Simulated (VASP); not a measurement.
# Zn3CdTe4 (P-43m) in VASP: a series of runs

Zn3CdTe4 is run at these levels: PBE; tasks: single point, relaxation of cell and atoms.

Program: VASP 6.6.1. These are calculated values, not measurements. Logs are shortened: lines on timing, memory, paths and dates and some standing lists are left out, and cuts for length are marked.

## (1) The cell of the first run

Symmetry: P-43m, No. 215, cubic system. The conventional cell has a = 6.288 Å, b = 6.288 Å, c = 6.288 Å, α = 90.00°, β = 90.00°, γ = 90.00°. Within 3.5 Å of Zn (site symmetry -42m) lie 4 Te at 2.69 Å. Within 3.7 Å of Cd (site symmetry -43m) lie 4 Te at 2.82 Å. Te (site symmetry 3m) has 3 Zn at 2.69 Å and 1 Cd at 2.82 Å within 3.5 Å.

## (2) Single point, PBE

Input file INCAR:

```
SYSTEM = Zn3CdTe4
ALGO     = Normal         ! electronic algorithm
EDIFF    = 1E-7           ! SCF threshold, eV
ENCUT    = 520            ! plane-wave cutoff, eV
GGA      = PE             ! functional
ISIF     = 2              ! what is computed and relaxed
ISMEAR   = 0              ! smearing method
LASPH    = .TRUE.         ! aspherical terms in the spheres
LCHARG   = .FALSE.        ! write CHGCAR
LREAL    = .FALSE.        ! projectors in reciprocal space
LWAVE    = .FALSE.        ! write WAVECAR
NBANDS   = 46             ! bands
NELM     = 100            ! most SCF steps
PREC     = Accurate       ! precision mode
SIGMA    = 0.02           ! smearing width, eV
```

Input file KPOINTS:

```
k-points
0
G
  4 4 4
  0 0 0
```

Input file POSCAR:

```
Zn3CdTe4
1.0
    6.2875653645      0.0000000000      0.0000000000
    0.0000000000      6.2875653645      0.0000000000
    0.0000000000      0.0000000000      6.2875653645
Zn Cd Te
3 1 4
Direct
    0.5000000000      0.0000000000      0.0000000000
    0.0000000000      0.0000000000      0.5000000000
    0.0000000000      0.5000000000      0.0000000000
    0.5000000000      0.5000000000      0.5000000000
    0.7593387322      0.2406612678      0.7593387322
    0.7593387322      0.7593387322      0.2406612678
    0.2406612678      0.2406612678      0.2406612678
    0.2406612678      0.7593387322      0.7593387322
```

Potentials or basis: VASP PAW PBE potentials, release 64 (Zn, Cd, Te).

Started as:

```sh
$ cat potpaw_PBE.64/Zn/POTCAR potpaw_PBE.64/Cd/POTCAR potpaw_PBE.64/Te/POTCAR > POTCAR
$ mpirun -np 1 vasp_std > vasp.out
```

OUTCAR:

```text
SYSTEM = Zn3CdTe4
   EDIFF = 1E-7
   ENCUT = 520
   GGA = PE
   ISIF = 2
   ISMEAR = 0
   LASPH = .TRUE.
   LREAL = .FALSE.
   NELM = 100
   PREC = Accurate

 ion  position               nearest neighbor table
   1  0.500  0.000  0.000-   5 2.69   6 2.69   7 2.69   8 2.69
   2  0.000  0.000  0.500-   5 2.69   6 2.69   7 2.69   8 2.69
   3  0.000  0.500  0.000-   5 2.69   6 2.69   7 2.69   8 2.69
   4  0.500  0.500  0.500-   5 2.82   6 2.82   7 2.82   8 2.82
   5  0.759  0.241  0.759-   1 2.69   2 2.69   3 2.69   4 2.82
   6  0.759  0.759  0.241-   1 2.69   2 2.69   3 2.69   4 2.82
   7  0.241  0.241  0.241-   1 2.69   2 2.69   3 2.69   4 2.82
   8  0.241  0.759  0.759-   1 2.69   2 2.69   3 2.69   4 2.82

  LATTYP: Found a simple cubic cell.
 ALAT       =     6.2875653645

  Lattice vectors:

 A1 = (   6.2875653645,   0.0000000000,   0.0000000000)
 A2 = (   0.0000000000,   6.2875653645,   0.0000000000)
 A3 = (   0.0000000000,   0.0000000000,   6.2875653645)

Analysis of symmetry for initial positions (statically):
=====================================================================
 Subroutine PRICEL returns:
 Original cell was already a primitive cell.

 Routine SETGRP: Setting up the symmetry group for a
 simple cubic supercell.

 Subroutine GETGRP returns: Found 24 space group operations
 (whereof 24 operations were pure point group operations)
 out of a pool of 48 trial point group operations.

The static configuration has the point symmetry T_d .

Analysis of symmetry for dynamics (positions and initial velocities):
=====================================================================
 Subroutine PRICEL returns:
 Original cell was already a primitive cell.

 Routine SETGRP: Setting up the symmetry group for a
 simple cubic supercell.

 Subroutine GETGRP returns: Found 24 space group operations
 (whereof 24 operations were pure point group operations)
 out of a pool of 48 trial point group operations.

The dynamic configuration has the point symmetry T_d .

 Subroutine INISYM returns: Found 24 space group operations
 (whereof 24 operations are pure point group operations),
 and found     1 'primitive' translations

----------------------------------------------------------------------------------------

                                     Primitive cell

  volume of cell :     248.5693
[... 90 lines left out ...]
   IBRION =     -1    ionic relax: 0-MD 1-quasi-New 2-CG
   NFREE  =      0    steps in history (QN), initial steepest desc. (CG)
   ISIF   =      2    stress and relaxation
   ISYM   =      2    0-nonsym 1-usesym 2-fastsym
   POTIM  = 0.5000    time-step for ionic-motion
   TEBEG  =    0.0;   TEEND  =   0.0 temperature during run
   PSTRESS=    0.0 pullay stress
   NELECT =      72.0000    total number of electrons
   NUPDOWN=      -1.0000    fix difference up-down
   EMIN   =  10.00;   EMAX   =-10.00  energy-range for DOS
   EFERMI =   0.00;   METHOD = LEGACY
   ISMEAR =     0;   SIGMA  =   0.02  broadening in eV -4-tet -1-fermi 0-gaus
   EFERMI_NEDOS =   21; number of points for ismear=-14 and -15
   IALGO  =     38    algorithm
   IMIX   =      4    mixing-type and parameters
     AMIX     =   0.40;   BMIX     =  1.00
     AMIX_MAG =   1.60;   BMIX_MAG =  1.00
  volume/ion in A,a.u.               =      31.07       209.68
  Fermi-wavevector in a.u.,A,eV,Ry     =   1.083186  2.046925 15.963614  1.173293
  Thomas-Fermi vector in A             =   2.219246
   LORBIT       =      0    0 simple, 1 ext, 2 COOP (PROOUT), +10 PAW based schemes
   GGA     = PE    functional components
   LHFCALC =     F    Hartree Fock is set to
   AEXX    =    0.0000 exact exchange contribution
   IVDW    =     0    specifies the selected vdW correction
   LEPSILON=     F    determine dielectric tensor
   LRPA    =     F    only Hartree local field effects (RPA)
 non-spin polarized calculation
 Gauss-broadening in eV      SIGMA  =   0.02
  energy-cutoff  :      520.00
  volume of cell :      248.57
 maximum number of plane-waves:      6728
 NGX is ok and might be reduce to    48

 number of electron      71.9999987 magnetization

 Free energy of the ion-electron system (eV)
  ---------------------------------------------------
  ext. energy  EPLUGINS =         0.00000000
  ---------------------------------------------------
  free energy    TOTEN  =       -20.29247278 eV

  energy without entropy =      -20.29247278  energy(sigma->0) =      -20.29247278

 E-fermi :   2.6665     XC(G=0):  -8.6648

 val. band max:        2.5662270118   @ k =   0.0000   0.0000   0.0000
 cond. band min:       3.4515631089   @ k =   0.0000   0.0000   0.0000
 fundamental gap:      0.8853360971
 Fermi energy:         2.6664616763

 k-point     1 :       0.0000    0.0000    0.0000
  band No.  band energies     occupation
      1      -8.7980      2.00000
      2      -7.8847      2.00000
      3      -7.8847      2.00000
      4      -7.8847      2.00000
      5      -5.4388      2.00000
      6      -5.4388      2.00000
[... 479 lines left out ...]
     45       7.7360      0.00000
     46       7.7360      0.00000

------------------------ aborting loop because EDIFF is reached ----------------------------------------

  FORCE on cell =-STRESS in cart. coord.  units (eV):
  Direction    XX          YY          ZZ          XY          YZ          ZX
  --------------------------------------------------------------------------------------
  -------------------------------------------------------------------------------------
  Total        0.2177217      0.2177217      0.2177217     -0.0000000      0.0000000      0.0000000
  in kB        1.4033459      1.4033459      1.4033459     -0.0000000      0.0000000      0.0000000
  external PRESSURE =       1.4033459 kB  Pullay stress =       0.0000000 kB

 VOLUME and BASIS-vectors are now :
 -----------------------------------------------------------------------------
  energy-cutoff  :      520.00
  volume of cell :      248.57
      direct lattice vectors                 reciprocal lattice vectors
     6.287565364  0.000000000  0.000000000     0.159044072  0.000000000  0.000000000
     0.000000000  6.287565364  0.000000000     0.000000000  0.159044072  0.000000000
     0.000000000  0.000000000  6.287565364     0.000000000  0.000000000  0.159044072

 POSITION                                       TOTAL-FORCE (eV/Angst)
 -----------------------------------------------------------------------------------
      3.14378      0.00000      0.00000         0.000000      0.000000      0.000000
      0.00000      0.00000      3.14378        -0.000000      0.000000      0.000000
      0.00000      3.14378      0.00000        -0.000000     -0.000000     -0.000000
      3.14378      3.14378      3.14378         0.000000     -0.000000      0.000000
      4.77439      1.51317      4.77439         0.010953     -0.010953      0.010953
      4.77439      4.77439      1.51317         0.010953      0.010953     -0.010953
      1.51317      1.51317      1.51317        -0.010953     -0.010953     -0.010953
      1.51317      4.77439      4.77439        -0.010953      0.010953      0.010953
 -----------------------------------------------------------------------------------
    total drift:                                0.000000      0.000000     -0.000000

  FREE ENERGIE OF THE ION-ELECTRON SYSTEM (eV)
  ---------------------------------------------------
  free  energy   TOTEN  =       -20.2924727800 eV

  energy  without entropy=      -20.2924727800  energy(sigma->0) =      -20.29247278
```

OSZICAR:

```text
N       E                     dE             d eps       ncg     rms          rms(c)
DAV:   1     0.515837827540E+03    0.51584E+03   -0.30947E+04   920   0.156E+03
DAV:   2     0.319951358700E+02   -0.48384E+03   -0.46723E+03   928   0.371E+02
DAV:   3    -0.193074755416E+02   -0.51303E+02   -0.50694E+02  1052   0.122E+02
DAV:   4    -0.210134487638E+02   -0.17060E+01   -0.17019E+01  1054   0.206E+01
DAV:   5    -0.210545101204E+02   -0.41061E-01   -0.41058E-01  1168   0.287E+00    0.909E+00
DAV:   6    -0.203157625519E+02    0.73875E+00   -0.22659E+00  1160   0.208E+01    0.713E+00
DAV:   7    -0.202895768036E+02    0.26186E-01   -0.87665E-01  1004   0.501E+00    0.301E+00
DAV:   8    -0.202918959873E+02   -0.23192E-02   -0.31856E-02  1014   0.127E+00    0.952E-01
DAV:   9    -0.202920029051E+02   -0.10692E-03   -0.42690E-03  1054   0.484E-01    0.369E-01
DAV:  10    -0.202923144314E+02   -0.31153E-03   -0.16035E-03  1076   0.198E-01    0.101E-01
DAV:  11    -0.202924384604E+02   -0.12403E-03   -0.19397E-04   994   0.811E-02    0.261E-02
DAV:  12    -0.202924584685E+02   -0.20008E-04   -0.25236E-05  1014   0.349E-02    0.113E-02
DAV:  13    -0.202924720075E+02   -0.13539E-04   -0.25608E-05   974   0.196E-02    0.510E-03
DAV:  14    -0.202924726863E+02   -0.67880E-06   -0.37711E-07   956   0.506E-03    0.129E-03
DAV:  15    -0.202924727800E+02   -0.93708E-07   -0.48688E-07   790   0.300E-03
   1 F= -.20292473E+02 E0= -.20292473E+02  d E =-.653154E-14
```

It took 2.5 min on 1 thread of Oxide Virtual Turin-like, shared host; peak memory 0.34 GiB.

Results:

- Free energy: -20.2925 eV
- Pressure: 0.1 GPa
- Largest force: 0.019 eV/Å
- Band gap on the k mesh: 0.89 eV

Forces in eV/Å, atoms in the order of the input:
```
Zn   0.000  0.000  0.000
Zn   0.000  0.000  0.000
Zn   0.000  0.000  0.000
Cd   0.000  0.000  0.000
Te   0.011 -0.011  0.011
Te   0.011  0.011 -0.011
Te  -0.011 -0.011 -0.011
Te  -0.011  0.011  0.011
```

Caveat: spin-orbit coupling is left out, which moves the levels of the heavy elements.

## (3) Relaxation of cell and atoms, PBE

Input file INCAR:

```
  ALGO = Normal
  EDIFF = 1E-7
  EDIFFG = -0.01
  ENCUT = 600
  GGA = PE
  IBRION = 2
  ISIF = 3
  ISMEAR = 0
  LASPH = True
  LCHARG = False
  LREAL = False
  LWAVE = False
  NELM = 100
  NSW = 100
  PREC = Accurate
  SIGMA = 0.02
```

Input file KPOINTS:

```
k-points
0
Gamma
  4 4 4
```

POSCAR is that of step 2.

Potentials or basis: VASP PAW PBE potentials, release 64 (Zn, Cd, Te).

Started as:

```sh
$ cat potpaw_PBE.64/Zn/POTCAR potpaw_PBE.64/Cd/POTCAR potpaw_PBE.64/Te/POTCAR > POTCAR
$ mpirun -np 1 vasp_std > vasp.out
```

Wall time 3.9 min (1 thread of Oxide Virtual Turin-like, shared host); peak memory 0.4 GiB.

The run converged. Its results:

```yaml
Free_energy: -20.2918 eV
Relaxed_volume: 31.17 Å³/atom
Relaxed_cell: a = 6.294 Å, b = 6.294 Å, c = 6.294 Å, α = 90.00°, β = 90.00°, γ = 90.00°
Space_group_after_relaxing_to_0.1_Å: P-43m (No. 215)
Energy_gained_by_relaxing: 0.0 meV/atom
Ionic_steps: 2
Pressure_after_relaxing: 0.0 GPa
Largest_force_after_relaxing: 0.010 eV/Å
Band_gap_on_the_k_mesh: 0.87 eV
```

Forces in eV/Å, atoms in the order of the input:
```
Zn   0.000  0.000  0.000
Zn   0.000  0.000  0.000
Zn   0.000  0.000  0.000
Cd   0.000  0.000  0.000
Te   0.006 -0.006  0.006
Te   0.006  0.006 -0.006
Te  -0.006 -0.006 -0.006
Te  -0.006  0.006  0.006
```

The path:
```csv
step,energy change (eV),largest force (eV/Å),pressure (GPa),volume (Å³)
1,0.0000,0.0190,0.11,248.57
2,-0.0003,0.0097,-0.02,249.34
```

Final structure:
```
Zn Cd Te
1.0
     6.29403    0.00000    0.00000
     0.00000    6.29403    0.00000
     0.00000    0.00000    6.29403
Zn Cd Te
3 1 4
Direct
  0.50000 0.00000 0.00000
  0.00000 0.00000 0.50000
  0.00000 0.50000 0.00000
  0.50000 0.50000 0.50000
  0.75942 0.24058 0.75942
  0.75942 0.75942 0.24058
  0.24058 0.24058 0.24058
  0.24058 0.75942 0.75942
```

Levels at points of the mesh, in eV from the valence-band top:
```tsv
k point	band 32	band 33	band 34	band 35	band 36	band 37	band 38	band 39	band 40	band 41
(0.00, 0.00, 0.00)	-1.90	-1.90	0.00	0.00	0.00	0.87	2.19	2.52	2.52	2.58
(0.50, 0.00, 0.00)	-2.31	-1.24	-1.24	-0.99	-0.99	2.60	2.87	3.49	3.51	4.26
(0.50, 0.50, 0.00)	-2.21	-1.06	-0.79	-0.73	-0.73	2.92	2.92	3.23	3.33	5.01
(0.50, 0.50, 0.50)	-0.83	-0.83	-0.64	-0.64	-0.64	1.66	1.66	1.66	1.89	4.95
```

Caveat: spin-orbit coupling is left out, which moves the levels of the heavy elements.
